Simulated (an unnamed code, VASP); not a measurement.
**KSiH in VASP and in the unnamed code**

The input INCAR:

```
SYSTEM = KSiH
PREC = Accurate
ENCUT = 500
EDIFF = 1E-7
ISMEAR = 0
SIGMA = 0.1
LREAL = .False.
LASPH = .True.
NELM = 120
ALGO = Normal
ISIF = 3
LWAVE = .False.
LCHARG = .False.
GGA = PE
IBRION = 2
NSW = 90
EDIFFG = -0.04
GGA_COMPAT = .False.
NELMIN = 4
```

File KPOINTS:

```
Automatic mesh
0
Gamma
  6 6 2
  0 0 0
```

The input POSCAR:

```
KSiH
1.0
    3.6149505400      0.0000000000      0.0000000000
    0.0000000000      3.6149505400      0.0000000000
    0.0000000000      0.0000000000      8.1337635700
K Si H
2 2 2
Direct
    0.0000000000      0.5000000000      0.7390114100
    0.5000000000      0.0000000000      0.2609885900
    0.5000000000      0.0000000000      0.6224523800
    0.0000000000      0.5000000000      0.3775476200
    0.0000000000      0.0000000000      0.0000000000
    0.5000000000      0.5000000000      0.0000000000
```

Input for the unnamed code:

```yaml
crystal:
  lattice:
    - [3.61495054, 0.0, 0.0]
    - [0.0, 3.61495054, 0.0]
    - [0.0, 0.0, 8.13376357]
  atoms:
    - { symbol: K, position: [0.0, 0.5, 0.73901141] }
    - { symbol: K, position: [0.5, 0.0, 0.26098859] }
    - { symbol: Si, position: [0.5, 0.0, 0.62245238] }
    - { symbol: Si, position: [0.0, 0.5, 0.37754762] }
    - { symbol: H, position: [0.0, 0.0, 0.0] }
    - { symbol: H, position: [0.5, 0.5, 0.0] }
basis:
  ecutwfc: 420
kpoints:
  mp_grid: { grid: [6, 6, 2] }
hamiltonian:
  xc: pbe
scf:
  occupations: { method: gaussian, width: 0.1 }
  lower_state_search: "off"
output:
  forces: true
  stress: true
  eigenvalues: true
relax:
  adjacent_minimum: "off"
  f_tol: 0.04
  max_steps: 70
  cell: { stress_tol: 0.4 }
```

Change from the starting cell: species swapped into the ZrGeSe type (P4/nmm, No. 129).

Alike in both runs: task relaxation of cell and atoms; functional PBE; k mesh 6 × 6 × 2; occupations gaussian, width 0.1 eV; no spin polarisation.

|  | VASP | unnamed code |
| --- | --- | --- |
| version | VASP 6.6.1 | unnamed code |
| potentials or method | VASP PAW PBE potentials, release 64 (K_sv, Si, H), cutoff 500 eV | scalar-relativistic, plane waves, PAW |
| valence electrons in the cell | 28 | 28 |

VASP gave:

| Property | Result |
| --- | --- |
| gap on the k mesh at the Fermi level, each at its own relaxed structure (eV) | none |
| relaxed volume (Å³/atom) | 21.82 |
| relaxed cell length with the largest relative difference (Å) | 10.136 |

Q: What did the unnamed code give for the same quantities?

A: gap on the k mesh at the Fermi level, each at its own relaxed structure (eV): none; relaxed volume (Å³/atom): 21.71; relaxed cell length with the largest relative difference (Å): 10.049.

A gap of «none» marks a metal or a gap that the smearing closes.

The k mesh is coarse, so the values compare programs but aren't converged. Noted on VASP's run: the volume moved by over 15 %.

Time and hardware:

- unnamed code: 31 s of wall time on 1 thread of an Intel Xeon at 2.7 GHz, started by `dft run input.yaml --threads 1 --pin off --max-ram 2560MiB --backend cpu --events-out ev --progress --plain --runs-dir out`.

Each time is that of a single run on a host shared with other jobs, which can slow it. The unnamed code's time covers its whole relaxation, of 10 steps. The unnamed code was a development build. These times show the scale of the cost.
